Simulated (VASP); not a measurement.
Write the native input for VASP 6.6.1 that does the following.

| Item | Value |
| --- | --- |
| Task | single point |
| Functional | PBE |
| Potentials or basis | VASP PAW PBE potentials, release 64 (Pt, Rh_pv) |
| Cutoff | 400 eV |
| k mesh | 10 × 10 × 10 |
| Occupations | gaussian, width 0.2218 eV |
| Spin | no spin polarisation |
| Dipole correction | no |
| k mesh for the DOS | 15 × 15 × 15 |
| Occupations for the DOS | tetrahedron |
| Further INCAR settings | ALGO = Normal; EDIFF = 1e-06 |

PtRh2:

```
CELL_PARAMETERS angstrom
0.00000 2.80744 2.80744
2.80744 0.00000 2.80744
2.80744 2.80744 0.00000
ATOMIC_POSITIONS crystal
Pt 0.00000 0.00000 0.00000
Rh 0.25000 0.25000 0.25000
Rh 0.75000 0.75000 0.75000
```

One way to write it, as run:

POSCAR

```
PtRh2
1.0
    0.0000000000      2.8074420000      2.8074420000
    2.8074420000      0.0000000000      2.8074420000
    2.8074420000      2.8074420000      0.0000000000
Pt Rh
1 2
Direct
    0.0000000000      0.0000000000      0.0000000000
    0.2500000000      0.2500000000      0.2500000000
    0.7500000000      0.7500000000      0.7500000000
```

INCAR.step1

```
PREC = Accurate ; ENCUT = 400
EDIFF = 1E-6 ; ISMEAR = 0
SIGMA = 0.2218 ; LREAL = False
LASPH = True ; NELM = 120
ALGO = Normal ; ISIF = 2
LWAVE = False ; LCHARG = True
LMAXMIX = 4 ; GGA = PE
NBANDS = 27 ; GGA_COMPAT = False
NEDOS = 2001 ; LORBIT = 11
```

KPOINTS.step1

```
Automatic mesh
0
Gamma
  10 10 10
```

INCAR.step2

```
PREC = Accurate ; ENCUT = 400
EDIFF = 1E-6 ; ISMEAR = -5
SIGMA = 0.2218 ; LREAL = False
LASPH = True ; NELM = 120
ALGO = Normal ; ISIF = 2
LWAVE = False ; LCHARG = False
LMAXMIX = 4 ; GGA = PE
LORBIT = 11 ; NEDOS = 2001
ICHARG = 11 ; GGA_COMPAT = False
```

KPOINTS.step2

```
Automatic mesh
0
Gamma
  15 15 15
```

Potentials or basis: VASP PAW PBE potentials, release 64 (Pt, Rh_pv).

Launch:

```sh
$ cat potpaw_PBE.64/Pt/POTCAR potpaw_PBE.64/Rh_pv/POTCAR > POTCAR
$ cp INCAR.step1 INCAR
$ cp KPOINTS.step1 KPOINTS
$ mpirun -np 1 vasp_std > vasp.out
$ cp INCAR.step2 INCAR
$ cp KPOINTS.step2 KPOINTS
$ mpirun -np 1 vasp_std > vasp.out
```

It gave:

The valence electrons inside the program's atomic spheres are Pt 9.96; Rh 13.96.

Wall time 92 s on 1 thread of Intel(R) Xeon(R) Processor (Emerald Rapids), with other jobs on the host, peak memory 0.21 GiB.
